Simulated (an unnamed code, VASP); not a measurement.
**One calculation of AlN, two programs**

```
CELL_PARAMETERS angstrom
3.37193 0.00000 0.00000
0.00000 3.37193 0.00000
0.00000 0.00000 4.28897
ATOMIC_POSITIONS crystal
Al 0.00000 0.50000 0.23850
Al 0.50000 0.00000 0.76150
N 0.00000 0.00000 0.00000
N 0.50000 0.50000 0.00000
```

Change from the starting cell: species swapped into the SnO type (P4/nmm, No. 129).

Alike in both runs: task relaxation of cell and atoms; functional PBE; k mesh 6 × 6 × 4; occupations gaussian, width 0.1 eV; no spin polarisation.

|  | VASP | unnamed code |
| --- | --- | --- |
| version | VASP 6.6.1 | unnamed code |
| potentials or method | VASP PAW PBE potentials, release 64 (Al, N), cutoff 600 eV | scalar-relativistic, plane waves, PAW |
| valence electrons in the cell | 16 | 16 |

VASP gave:

* gap on the k mesh at the Fermi level, each at its own relaxed structure (eV): 0.81
* relaxed volume (Å³/atom): 16.89
* relaxed cell length with the largest relative difference (Å): 4.669

Q: Which values does the unnamed code return?

A: gap on the k mesh at the Fermi level, each at its own relaxed structure (eV): 0.75; relaxed volume (Å³/atom): 16.40; relaxed cell length with the largest relative difference (Å): 4.524.

Noted on VASP's run: the volume moved by over 15 %.

How long it took:

|  | VASP | unnamed code |
| --- | --- | --- |
| wall time | not given | 17 s |
| run on | 1 core | 1 thread |
| processor | AMD EPYC 7R13 (Zen 3) | Arm Neoverse V2 |
| launch command | `mpirun -np 1 vasp_std > vasp.out` | `dft run input.yaml --threads 1 --pin off --max-ram 2048MiB --backend cpu --events-out ev --progress --plain --runs-dir out` |

Each run was timed once on a host shared with other jobs, which can slow it. The unnamed code's time covers its whole relaxation, of 13 steps. The unnamed code was a development build.
